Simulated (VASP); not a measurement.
A run of VASP 6.6.1:

The input INCAR:

```
PREC = Accurate
ENCUT = 1300
EDIFF = 1E-6
ISMEAR = -1
SIGMA = 0.1
LREAL = F
LASPH = T
NELM = 120
ALGO = Normal
ISIF = 2
LWAVE = F
LCHARG = T
GGA = B5
ALDAX = 1.0
AGGAX = 1.0
AGGAC = 1.0
ALDAC = 0.0
IVDW = 13
VDW_S6 = 1.0
VDW_S8 = 2.34076671
VDW_A1 = 0.44488865
VDW_A2 = 4.0933009
LELF = T
LVHAR = T
NBANDS = 16
GGA_COMPAT = F
```

File KPOINTS:

```
regular mesh
0
Gamma
  10 10 10
```

Contents of POSCAR:

```
NbC
1.0
    0.0000000000      2.2345500000      2.2345500000
    2.2345500000      0.0000000000      2.2345500000
    2.2345500000      2.2345500000      0.0000000000
Nb C
1 1
Direct
    0.0000000000      0.0000000000      0.0000000000
    0.5000000000      0.5000000000      0.5000000000
```

Potentials or basis: VASP PAW PBE potentials, release 64 (Nb_sv, C_h).

The run is started by

```console
$ cat potpaw_PBE.64/Nb_sv/POTCAR potpaw_PBE.64/C_h/POTCAR > POTCAR
$ mpirun -np 1 vasp_std > vasp.out
```

Hardware: 1 thread of Intel(R) Xeon(R) Platinum 8375C CPU @ 2.90GHz (Ice Lake) (shared host).

**Question.** Estimate the wall time of this run.

**Answer.** It took 68 s on 1 thread of Intel(R) Xeon(R) Platinum 8375C CPU @ 2.90GHz (Ice Lake), with other jobs on the host, peak memory 0.27 GiB. Counts: scf iterations 14, k points 47.
